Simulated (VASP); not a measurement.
# Mg2Si (Fm-3m) in VASP: a series of runs

Mg2Si is run at these levels: PBE; tasks: single point.

Program: VASP 6.6.1. These are calculated values, not measurements. Logs are shortened: lines on timing, memory, paths and dates and some standing lists are left out, and cuts for length are marked.

## 1. The cell of the first run

It takes space group Fm-3m (No. 225, cubic). The conventional cell has a = 6.304 Å, b = 6.304 Å, c = 6.304 Å, α = 90.00°, β = 90.00°, γ = 90.00°. Mg (site symmetry -43m) has 4 Si at 2.73 Å and 6 Mg at 3.15 Å within 3.6 Å. Si (site symmetry m-3m) has 8 Mg at 2.73 Å within 3.6 Å.

## 2. Single point, PBE (20.87 Å³/atom)

The input, INCAR:

```
SYSTEM = Mg2Si
  PREC = Accurate
  ENCUT = 600
  EDIFF = 1E-6
  ISMEAR = -1
  SIGMA = 0.05
  LREAL = .FALSE.
  LASPH = .TRUE.
  NELM = 120
  ALGO = Normal
  ISIF = 2
  LWAVE = .FALSE.
  LCHARG = .FALSE.
  GGA = PE
  NBANDS = 11
  GGA_COMPAT = .FALSE.
```

The input, KPOINTS:

```
Automatic mesh
0
G
  9 9 9
  0 0 0
```

The input, POSCAR:

```
Mg2Si
1.0
    0.0000000000      3.1518190310      3.1518190310
    3.1518190310      0.0000000000      3.1518190310
    3.1518190310      3.1518190310      0.0000000000
Mg Si
2 1
Direct
    0.2500000000      0.2500000000      0.2500000000
    0.7500000000      0.7500000000      0.7500000000
    0.0000000000      0.0000000000      0.0000000000
```

Potentials or basis: VASP PAW PBE potentials, release 64 (Mg, Si).

Command:

```
$ cat potpaw_PBE.64/Mg/POTCAR potpaw_PBE.64/Si/POTCAR > POTCAR
$ mpirun -np 1 vasp_std > vasp.out
```

OUTCAR:

```text
SYSTEM = Mg2Si
   PREC = Accurate
   ENCUT = 600
   EDIFF = 1E-6
   ISMEAR = -1
   LREAL = .FALSE.
   LASPH = .TRUE.
   NELM = 120
   ISIF = 2
   GGA = PE

 ion  position               nearest neighbor table
   1  0.250  0.250  0.250-   3 2.73   3 2.73   3 2.73   3 2.73   2 3.15   2 3.15   2 3.15   2 3.15
                             2 3.15   2 3.15
   2  0.750  0.750  0.750-   3 2.73   3 2.73   3 2.73   3 2.73   1 3.15   1 3.15   1 3.15   1 3.15
                             1 3.15   1 3.15
   3  0.000  0.000  0.000-   2 2.73   1 2.73   2 2.73   1 2.73   2 2.73   2 2.73   1 2.73   1 2.73

  LATTYP: Found a face centered cubic cell.
 ALAT       =     6.3036380620

  Lattice vectors:

 A1 = (   0.0000000000,   3.1518190310,   3.1518190310)
 A2 = (   3.1518190310,   0.0000000000,   3.1518190310)
 A3 = (   3.1518190310,   3.1518190310,   0.0000000000)

Analysis of symmetry for initial positions (statically):
=====================================================================
 Subroutine PRICEL returns:
 Original cell was already a primitive cell.

 Routine SETGRP: Setting up the symmetry group for a
 face centered cubic supercell.

 Subroutine GETGRP returns: Found 48 space group operations
 (whereof 48 operations were pure point group operations)
 out of a pool of 48 trial point group operations.

The static configuration has the point symmetry O_h .

Analysis of symmetry for dynamics (positions and initial velocities):
=====================================================================
 Subroutine PRICEL returns:
 Original cell was already a primitive cell.

 Routine SETGRP: Setting up the symmetry group for a
 face centered cubic supercell.

 Subroutine GETGRP returns: Found 48 space group operations
 (whereof 48 operations were pure point group operations)
 out of a pool of 48 trial point group operations.

The dynamic configuration has the point symmetry O_h .

 Subroutine INISYM returns: Found 48 space group operations
 (whereof 48 operations are pure point group operations),
 and found     1 'primitive' translations

----------------------------------------------------------------------------------------

                                     Primitive cell

  volume of cell :      62.6201

  direct lattice vectors                    reciprocal lattice vectors
     0.000000000  3.151819031  3.151819031    -0.158638550  0.158638550  0.158638550
     3.151819031  0.000000000  3.151819031     0.158638550 -0.158638550  0.158638550
     3.151819031  3.151819031  0.000000000     0.158638550  0.158638550 -0.158638550

  length of vectors
     4.457345220  4.457345220  4.457345220     0.274770028  0.274770028  0.274770028

  position of ions in fractional coordinates (direct lattice)
     0.250000000  0.250000000  0.250000000
     0.750000000  0.750000000  0.750000000
     0.000000000  0.000000000  0.000000000

  ion indices of the primitive-cell ions
   primitive index   ion index
                 1           1
                 2           2
                 3           3

----------------------------------------------------------------------------------------

 KPOINTS: Automatic mesh

Automatic generation of k-mesh.
 Grid dimensions read from file:
 generate k-points for:    9    9    9

 Generating k-lattice:

  Cartesian coordinates                     Fractional coordinates (reciprocal lattice)
    -0.017626506  0.017626506  0.017626506     0.111111111  0.000000000  0.000000000
     0.017626506 -0.017626506  0.017626506     0.000000000  0.111111111  0.000000000
     0.017626506  0.017626506 -0.017626506     0.000000000  0.000000000  0.111111111

  Length of vectors
     0.030530003  0.030530003  0.030530003

  Shift w.r.t. Gamma in fractional coordinates (k-lattice)
     0.000000000  0.000000000  0.000000000

 Subroutine IBZKPT returns following result:
 ===========================================

 Found     35 irreducible k-points:

 Following reciprocal coordinates:
            Coordinates               Weight
  0.000000  0.000000  0.000000      1.000000
  0.111111  0.000000  0.000000      8.000000
  0.222222  0.000000  0.000000      8.000000
  0.333333  0.000000  0.000000      8.000000
  0.444444  0.000000  0.000000      8.000000
  0.111111  0.111111  0.000000      6.000000
[... 16 lines left out ...]
 -0.333333  0.333333  0.000000     12.000000
  0.444444  0.444444  0.000000      6.000000
 [... further k-points ...]
   k-points           NKPTS =     35   k-points in BZ     NKDIM =     35   number of bands    NBANDS=     11
   number of dos      NEDOS =    301   number of ions     NIONS =      3
   total plane-waves  NPLWV =  46656
   dimension x,y,z NGX =    36 NGY =   36 NGZ =   36
   dimension x,y,z NGXF=    72 NGYF=   72 NGZF=   72
   ions per type =               2   1
   NGX,Y,Z   is equivalent  to a cutoff of  13.43, 13.43, 13.43 a.u.
   NGXF,Y,Z  is equivalent  to a cutoff of  26.85, 26.85, 26.85 a.u.
 SYSTEM =  Mg2Si
   PREC   = accura    normal or accurate (medium, high low for compatibility)
   ISTART =      0    job   : 0-new  1-cont  2-samecut
   ICHARG =      2    charge: 1-file 2-atom 10-const
   ISPIN  =      1    spin polarized calculation?
   LNONCOLLINEAR =      F non collinear calculations
   LSORBIT =      F    spin-orbit coupling
   LASPH  =      T    aspherical Exc in radial PAW
   ENCUT  =  600.0 eV  44.10 Ry    6.64 a.u.   8.90  8.90  8.90*2*pi/ulx,y,z
   NELM   =    120;   NELMIN=  2; NELMDL= -5     # of ELM steps
   EDIFF  = 0.1E-05   stopping-criterion for ELM
   LREAL  =      F    real-space projection
   EDIFFG = 0.1E-04   stopping-criterion for IOM
   NSW    =      0    number of steps for IOM
   IBRION =     -1    ionic relax: 0-MD 1-quasi-New 2-CG
   NFREE  =      0    steps in history (QN), initial steepest desc. (CG)
   ISIF   =      2    stress and relaxation
   ISYM   =      2    0-nonsym 1-usesym 2-fastsym
   POTIM  = 0.5000    time-step for ionic-motion
   TEBEG  =    0.0;   TEEND  =   0.0 temperature during run
   PSTRESS=    0.0 pullay stress
   NELECT =       8.0000    total number of electrons
   NUPDOWN=      -1.0000    fix difference up-down
   EMIN   =  10.00;   EMAX   =-10.00  energy-range for DOS
   EFERMI =   0.00;   METHOD = LEGACY
   ISMEAR =    -1;   SIGMA  =   0.05  broadening in eV -4-tet -1-fermi 0-gaus
   EFERMI_NEDOS =   21; number of points for ismear=-14 and -15
   IALGO  =     38    algorithm
   IMIX   =      4    mixing-type and parameters
     AMIX     =   0.40;   BMIX     =  1.00
     AMIX_MAG =   1.60;   BMIX_MAG =  1.00
  volume/ion in A,a.u.               =      20.87       140.86
  Fermi-wavevector in a.u.,A,eV,Ry     =   0.824518  1.558113  9.249651  0.679830
  Thomas-Fermi vector in A             =   1.936217
   LORBIT       =      0    0 simple, 1 ext, 2 COOP (PROOUT), +10 PAW based schemes
   GGA     = PE    functional components
   LHFCALC =     F    Hartree Fock is set to
   AEXX    =    0.0000 exact exchange contribution
   IVDW    =     0    specifies the selected vdW correction
   LEPSILON=     F    determine dielectric tensor
   LRPA    =     F    only Hartree local field effects (RPA)
 non-spin polarized calculation
  energy-cutoff  :      600.00
  volume of cell :       62.62
 maximum number of plane-waves:      2106
   NGX = 17   NGY = 17   NGZ = 17

 number of electron       8.0000000 magnetization

 Free energy of the ion-electron system (eV)
  ---------------------------------------------------
  ext. energy  EPLUGINS =         0.00000000
  ---------------------------------------------------
  free energy    TOTEN  =        -8.90857675 eV

  energy without entropy =       -8.90796793  energy(sigma->0) =       -8.90827234

 E-fermi :   3.8617     XC(G=0):  -8.8654

 val. band max:        3.7345688477   @ k =   0.0000   0.0000   0.0000
 cond. band min:       3.9963772407   @ k =   0.4444   0.4444   0.0000
 fundamental gap:      0.2618083930
 Fermi energy:         3.8616704933

 k-point     1 :       0.0000    0.0000    0.0000
  band No.  band energies     occupation
      1      -5.4739      2.00000
      2       3.7346      1.85407
      3       3.7346      1.85407
      4       3.7346      1.85407
      5       5.7451      0.00000
      6       6.3356      0.00000
      7       6.3356      0.00000
      8       6.3356      0.00000
      9       9.4035      0.00000
     10       9.4035      0.00000
     11      10.4388      0.00000

 k-point     2 :       0.1111    0.0000    0.0000
  band No.  band energies     occupation
      1      -5.3604      2.00000
      2       2.7658      2.00000
      3       3.6070      1.98781
      4       3.6070      1.98781
      5       5.8983      0.00000
      6       6.5649      0.00000
      7       6.5649      0.00000
      8       6.9509      0.00000
      9       8.8884      0.00000
     10       8.8884      0.00000
     11      10.6782      0.00000

 k-point     3 :       0.2222    0.0000    0.0000
  band No.  band energies     occupation
      1      -5.0329      2.00000
      2       1.2791      2.00000
      3       3.3587      1.99991
      4       3.3587      1.99991
      5       5.5658      0.00000
      6       6.8109      0.00000
      7       6.8109      0.00000
      8       8.3668      0.00000
      9       8.6812      0.00000
     10       8.6812      0.00000
     11      10.1293      0.00000
[... 267 lines left out ...]
 k-point    23 :      -0.3333    0.3333    0.0000
  band No.  band energies     occupation
      1      -3.5800      2.00000
      2      -0.0707      2.00000
      3       0.0067      2.00000
      4       2.3277      2.00000
      5       4.7551      0.00000
      6       7.9423      0.00000
      7       8.9438      0.00000
      8       9.1763      0.00000
      9       9.1884      0.00000
     10       9.7060      0.00000
     11      13.9175      0.00000

 k-point    24 :       0.4444    0.4444    0.0000
  band No.  band energies     occupation
      1      -3.5606      2.00000
      2      -0.5844      2.00000
      3       1.7982      2.00000
      4       1.7982      2.00000
      5       3.9964      0.12664
      6       4.2235      0.00144
      7      11.1845      0.00000
      8      11.1845      0.00000
      9      12.2990      0.00000
     10      12.4247      0.00000
     11      12.8752      0.00000

 [... further k-points ...]

------------------------ aborting loop because EDIFF is reached ----------------------------------------

  FORCE on cell =-STRESS in cart. coord.  units (eV):
  Direction    XX          YY          ZZ          XY          YZ          ZX
  --------------------------------------------------------------------------------------
  -------------------------------------------------------------------------------------
  Total        0.5992144      0.5992144      0.5992144      0.0000000      0.0000000     -0.0000000
  in kB       15.3313004     15.3313004     15.3313004      0.0000000      0.0000000     -0.0000000
  external PRESSURE =      15.3313004 kB  Pullay stress =       0.0000000 kB

 VOLUME and BASIS-vectors are now :
 -----------------------------------------------------------------------------
  energy-cutoff  :      600.00
  volume of cell :       62.62
      direct lattice vectors                 reciprocal lattice vectors
     0.000000000  3.151819031  3.151819031    -0.158638550  0.158638550  0.158638550
     3.151819031  0.000000000  3.151819031     0.158638550 -0.158638550  0.158638550
     3.151819031  3.151819031  0.000000000     0.158638550  0.158638550 -0.158638550

 POSITION                                       TOTAL-FORCE (eV/Angst)
 -----------------------------------------------------------------------------------
      1.57591      1.57591      1.57591        -0.000000     -0.000000     -0.000000
      4.72773      4.72773      4.72773         0.000000      0.000000     -0.000000
      0.00000      0.00000      0.00000         0.000000     -0.000000      0.000000
 -----------------------------------------------------------------------------------
    total drift:                               -0.000000     -0.000000     -0.000000

  FREE ENERGIE OF THE ION-ELECTRON SYSTEM (eV)
  ---------------------------------------------------
  free  energy   TOTEN  =        -8.9085767492 eV

  energy  without entropy=       -8.9079679279  energy(sigma->0) =       -8.90827234
```

Run time: 17 s. Hardware: 1 thread of Intel Xeon Platinum 8375C at 2.90GHz (Ice Lake), shared host; peak memory 0.21 GiB.

Results:

- Free energy: -8.9086 eV
- Pressure: 1.5 GPa
- Band gap on the k mesh: 0.26 eV (least direct gap 2.01 eV)

Levels at points of the mesh, in eV from the valence-band top:
```
           k point  band 1  band 2  band 3  band 4  band 5  band 6  band 7  band 8  band 9
(0.00, 0.00, 0.00)   -9.21    0.00    0.00    0.00    2.01    2.60    2.60    2.60    5.67
```

Caveat: semilocal functionals underestimate gaps, and a narrow one can read as zero; an odd mesh through Γ misses points on the zone boundary, where band edges can lie.

[end of part 1 of 2]
